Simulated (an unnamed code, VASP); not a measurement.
## Two plane-wave programs on Zr3H2

```
Zr H
1.0
     5.94019    0.00000    0.00000
    -2.97010    5.14436    0.00000
     0.00000    0.00000    2.97003
Zr H
3 2
Direct
  0.50000 0.00000 0.97501
  0.00000 0.50000 0.97501
  0.50000 0.50000 0.97501
  0.66667 0.33333 0.47498
  0.33333 0.66667 0.47498
```

Alike in both runs: functional PBE; k mesh 6 × 6 × 6; occupations gaussian, width 0.1 eV; no spin polarisation.

The unnamed code relaxed the structure, and its values are those at the end. VASP's run is a single point on that final structure, the one shown.

|  | VASP | unnamed code |
| --- | --- | --- |
| version | VASP 6.6.1 | unnamed code |
| potentials or method | VASP PAW PBE potentials, release 64 (Zr_sv, H) | scalar-relativistic, plane waves, PAW |
| plane-wave cutoff (eV) | 520 | 420 |
| valence electrons in the cell | 38 | 38 |

```tsv
	VASP	unnamed code	unnamed code less VASP
gap on the k mesh at the Fermi level (eV)	none	none	-
pressure (GPa)	0.1	0.1	0.00
```

A gap of «none» marks a metal or a gap that the smearing closes.

How long it took:

- unnamed code: 59 s of wall time on 1 thread of an Arm Neoverse V2, started by `dft run input.yaml --threads 1 --pin off --max-ram 2560MiB --backend cpu --events-out ev --progress --plain --runs-dir out`.

Each time is that of a single run on a shared host, so it is rough. The unnamed code's time covers its whole relaxation, of 12 steps. The unnamed code was a development build.
